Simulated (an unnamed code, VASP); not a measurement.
Si3N4 in VASP and in the unnamed code

File POSCAR:

```
Si3N4
1.0
    7.7650000000      0.0000000000      0.0000000000
   -3.8825000000      6.7246872604      0.0000000000
    0.0000000000      0.0000000000      5.6275000000
Si N
12 16
Direct
    0.5106000000      0.0815000000      0.1904000000
    0.9185000000      0.4291000000      0.1904000000
    0.5709000000      0.4894000000      0.1904000000
    0.0815000000      0.5106000000      0.6904000000
    0.4291000000      0.9185000000      0.6904000000
    0.4894000000      0.5709000000      0.6904000000
    0.1658000000      0.2520000000      0.9832000000
    0.7480000000      0.9138000000      0.9832000000
    0.0862000000      0.8342000000      0.9832000000
    0.2520000000      0.1658000000      0.4832000000
    0.9138000000      0.7480000000      0.4832000000
    0.8342000000      0.0862000000      0.4832000000
    0.0000000000      0.0000000000      0.9710000000
    0.0000000000      0.0000000000      0.4710000000
    0.3333333333      0.6666666667      0.6340000000
    0.6666666667      0.3333333333      0.1340000000
    0.3488000000      0.9617000000      0.9780000000
    0.0383000000      0.3871000000      0.9780000000
    0.6129000000      0.6512000000      0.9780000000
    0.9617000000      0.3488000000      0.4780000000
    0.3871000000      0.0383000000      0.4780000000
    0.6512000000      0.6129000000      0.4780000000
    0.3092000000      0.3546000000      0.2300000000
    0.6454000000      0.9546000000      0.2300000000
    0.0454000000      0.6908000000      0.2300000000
    0.3546000000      0.3092000000      0.7300000000
    0.9546000000      0.6454000000      0.7300000000
    0.6908000000      0.0454000000      0.7300000000
```

File INCAR.step1:

```
ALGO = Normal
EDIFF = 1E-4
ENCUT = 600
GGA = PE
ISMEAR = 0
LASPH = True
LCHARG = False
LREAL = Auto
LUSENCCL = False
LWAVE = True
NELM = 100
PREC = Accurate
SIGMA = 0.01
```

File INCAR.step2:

```
ALGO = Normal
EDIFF = 1E-7
EDIFFG = -0.002
ENCUT = 600
IBRION = 2
ISIF = 3
ISMEAR = 0
ISTART = 1
LASPH = True
LCHARG = False
LMIXTAU = True
LREAL = Auto
LUSENCCL = False
LWAVE = False
METAGGA = R2SCAN
NELM = 100
NSW = 80
PREC = Accurate
SIGMA = 0.01
```

File KPOINTS:

```
k-points
0
Gamma
  4 4 6
```

Input for the unnamed code:

```yaml
crystal:
  lattice:
    - [7.765, 0.0, 0.0]
    - [-3.8825, 6.7246872604, 0.0]
    - [0.0, 0.0, 5.6275]
  atoms:
    - { symbol: Si, position: [0.5106, 0.0815, 0.1904] }
    - { symbol: Si, position: [0.9185, 0.4291, 0.1904] }
    - { symbol: Si, position: [0.5709, 0.4894, 0.1904] }
    - { symbol: Si, position: [0.0815, 0.5106, 0.6904] }
    - { symbol: Si, position: [0.4291, 0.9185, 0.6904] }
    - { symbol: Si, position: [0.4894, 0.5709, 0.6904] }
    - { symbol: Si, position: [0.1658, 0.252, 0.9832] }
    - { symbol: Si, position: [0.748, 0.9138, 0.9832] }
    - { symbol: Si, position: [0.0862, 0.8342, 0.9832] }
    - { symbol: Si, position: [0.252, 0.1658, 0.4832] }
    - { symbol: Si, position: [0.9138, 0.748, 0.4832] }
    - { symbol: Si, position: [0.8342, 0.0862, 0.4832] }
    - { symbol: "N", position: [0.0, 0.0, 0.971] }
    - { symbol: "N", position: [0.0, 0.0, 0.471] }
    - { symbol: "N", position: [0.3333333333, 0.6666666667, 0.634] }
    - { symbol: "N", position: [0.6666666667, 0.3333333333, 0.134] }
    - { symbol: "N", position: [0.3488, 0.9617, 0.978] }
    - { symbol: "N", position: [0.0383, 0.3871, 0.978] }
    - { symbol: "N", position: [0.6129, 0.6512, 0.978] }
    - { symbol: "N", position: [0.9617, 0.3488, 0.478] }
    - { symbol: "N", position: [0.3871, 0.0383, 0.478] }
    - { symbol: "N", position: [0.6512, 0.6129, 0.478] }
    - { symbol: "N", position: [0.3092, 0.3546, 0.23] }
    - { symbol: "N", position: [0.6454, 0.9546, 0.23] }
    - { symbol: "N", position: [0.0454, 0.6908, 0.23] }
    - { symbol: "N", position: [0.3546, 0.3092, 0.73] }
    - { symbol: "N", position: [0.9546, 0.6454, 0.73] }
    - { symbol: "N", position: [0.6908, 0.0454, 0.73] }
scf:
  occupations: { method: fixed }
output:
  forces: true
  stress: true
hamiltonian:
  xc: r2scan
kpoints:
  mp_grid: { grid: [4, 4, 6] }
relax:
  f_tol: 0.002
  cell: { stress_tol: 0.02 }
```

Alike in both runs: task relaxation of cell and atoms; functional r2SCAN; k mesh 4 × 4 × 6; no spin polarisation.

```csv
,VASP,unnamed code
version,VASP 6.6.1,unnamed code
potentials or method,"VASP PAW PBE potentials, release 64 (Si, N)","scalar-relativistic, plane waves, PAW"
plane-wave cutoff (eV),600,500
occupations,"gaussian, width 0.01 eV",fixed
valence electrons in the cell,128,128
```

|  | VASP | unnamed code | unnamed code less VASP |
| --- | --- | --- | --- |
| relaxed volume (Å³/atom) | 10.44 | 10.45 | +0.001 |
| relaxed length of the cell vector where the two differ most (Å) | 5.619 | 5.619 | +0.0006 |

VASP's potentials were made for PBE, not for r2SCAN.

Time and hardware:

- unnamed code: 63 s of wall time on 8 threads of an Intel Xeon Platinum 8259CL (Skylake/Cascade Lake), started by `dft run input.yaml --threads 8 --pin off --max-ram 20480MiB --backend cpu --events-out ev --progress --plain --runs-dir out`.

Each run was timed once on a host shared with other jobs, which can slow it. The unnamed code's time covers its whole relaxation, of 8 steps. The unnamed code was a development build. These times show the scale of the cost.
